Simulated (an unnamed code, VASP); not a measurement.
# Ca: VASP beside the unnamed code

Contents of INCAR:

```
PREC = Accurate
ENCUT = 520
EDIFF = 1E-6
ISMEAR = 1
SIGMA = 0.6
LREAL = False
LASPH = True
NELM = 80
ALGO = Normal
ISIF = 2
LWAVE = False
LCHARG = True
GGA = CA
LELF = True
LVHAR = True
NBANDS = 11
```

KPOINTS

```
regular mesh
0
Gamma
  10 10 10
```

The input POSCAR:

```
Ca
1.0
    0.0000000000      2.6714532750      2.6714532750
    2.6714532750      0.0000000000      2.6714532750
    2.6714532750      2.6714532750      0.0000000000
Ca
1
Direct
    0.0000000000      0.0000000000      0.0000000000
```

Input for the unnamed code:

```yaml
crystal:
  lattice:
    - [0.0, 2.671453275, 2.671453275]
    - [2.671453275, 0.0, 2.671453275]
    - [2.671453275, 2.671453275, 0.0]
  atoms:
    - { symbol: Ca, position: [0.0, 0.0, 0.0] }
hamiltonian:
  xc: lda
  pseudopotentials:
    kind: paw
    paw:
      Ca: "pseudopotentials/Ca.paw"
basis:
  ecutwfc: 420
  fft_grid_basis: typed
kpoints:
  mp_grid: { grid: [10, 10, 10], shift: [0, 0, 0] }
magnetization:
  spin_polarized: false
scf:
  occupations: { method: methfessel_paxton, width: 0.6 }
  lower_state_search: "off"
output:
  stress: true
```

Alike in both runs: task single point; functional LDA; k mesh 10 × 10 × 10; occupations methfessel-paxton of order 1, width 0.6 eV; no spin polarisation.

|  | VASP | unnamed code |
| --- | --- | --- |
| version | VASP 6.6.1 | unnamed code |
| potentials or method | VASP PAW LDA potentials, release 64 (Ca_sv), cutoff 520 eV | plane waves (420 eV) with PAW, scalar-relativistic |
| valence electrons in the cell | 10 | 10 |

```tsv
	VASP	unnamed code	unnamed code less VASP
pressure (GPa)	0.0	0.0	0.00
```

LDA's correlation is that of Perdew and Zunger in VASP and of Perdew and Wang (1992) in the unnamed code.

How long it took:

- unnamed code: 0.31 s of wall time on 2 threads of an Intel Xeon 6975P-C (Granite Rapids), started by `dft run input.yaml --threads 2 --pin off --max-ram 5120MiB --backend cpu --events-out ev --progress --plain --runs-dir out`.

Each run was timed once on a shared host, so it is rough. A time includes anything else that the run computed. The unnamed code was a development build.
